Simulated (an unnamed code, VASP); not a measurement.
**Two plane-wave programs on W**

INCAR

```
SYSTEM = W
PREC = Accurate
ENCUT = 500
EDIFF = 1E-7
ISMEAR = 0
SIGMA = 0.1
LREAL = .FALSE.
LASPH = .TRUE.
NELM = 120
ALGO = Normal
ISIF = 3
LWAVE = .FALSE.
LCHARG = .FALSE.
IBRION = 2
NSW = 100
EDIFFG = -0.002
GGA_COMPAT = .FALSE.
NELMIN = 4
```

The input KPOINTS:

```
regular mesh
0
G
  14 14 14
  0 0 0
```

Contents of POSCAR:

```
W
1.0
    0.0000000000      1.9958246225      1.9958246225
    1.9958246225      0.0000000000      1.9958246225
    1.9958246225      1.9958246225      0.0000000000
W
1
Direct
    0.0000000000      0.0000000000      0.0000000000
```

Input for the unnamed code:

```yaml
crystal:
  lattice:
    - [0.0, 1.9958246225, 1.9958246225]
    - [1.9958246225, 0.0, 1.9958246225]
    - [1.9958246225, 1.9958246225, 0.0]
  atoms:
    - { symbol: W, position: [0.0, 0.0, 0.0] }
basis:
  ecutwfc: 420
kpoints:
  mp_grid: { grid: [14, 14, 14] }
hamiltonian:
  xc: lda
scf:
  occupations: { method: gaussian, width: 0.1 }
output:
  forces: true
  stress: true
  eigenvalues: true
relax:
  adjacent_minimum: "off"
  f_tol: 0.002
  max_steps: 80
  cell: { stress_tol: 0.02 }
```

Alike in both runs: task relaxation of cell and atoms; functional LDA; k mesh 14 × 14 × 14; occupations gaussian, width 0.1 eV; no spin polarisation.

|  | VASP | unnamed code |
| --- | --- | --- |
| version | VASP 6.6.1 | unnamed code |
| potentials or method | VASP PAW LDA potentials, release 64 (W_sv) | scalar-relativistic, plane waves, PAW |
| plane-wave cutoff (eV) | 500 | 420 |
| valence electrons in the cell | 14 | 14 |

```csv
,VASP,unnamed code,unnamed code less VASP
"gap on the k mesh at the Fermi level, each at its own relaxed structure (eV)",none,none,-
relaxed volume (Å³/atom),15.77,15.68,-0.090
relaxed length of the cell vector where the two differ most in proportion (Å),2.815,2.810,-0.0054
```

LDA's correlation is that of Perdew and Zunger in VASP and of Perdew and Wang (1992) in the unnamed code. A gap of «none» marks a metal or a gap that the smearing closes.

Spin-orbit coupling is off throughout.

Time and hardware:

|  | unnamed code | VASP |
| --- | --- | --- |
| wall time | 2.7 s | not given |
| run on | 4 threads | 1 core |
| processor | Intel Xeon Platinum 8259CL (Skylake/Cascade Lake) | AMD EPYC 7R13 |
| launch command | `dft run input.yaml --threads 4 --pin off --max-ram 10240MiB --backend cpu --events-out ev --progress --plain --runs-dir out` | `mpirun -np 1 vasp_std > vasp.out` |

Each time is that of a single run on a host shared with other jobs, which can slow it. The unnamed code's time covers its whole relaxation, of 5 steps. The unnamed code was a development build. These times show the scale of the cost.
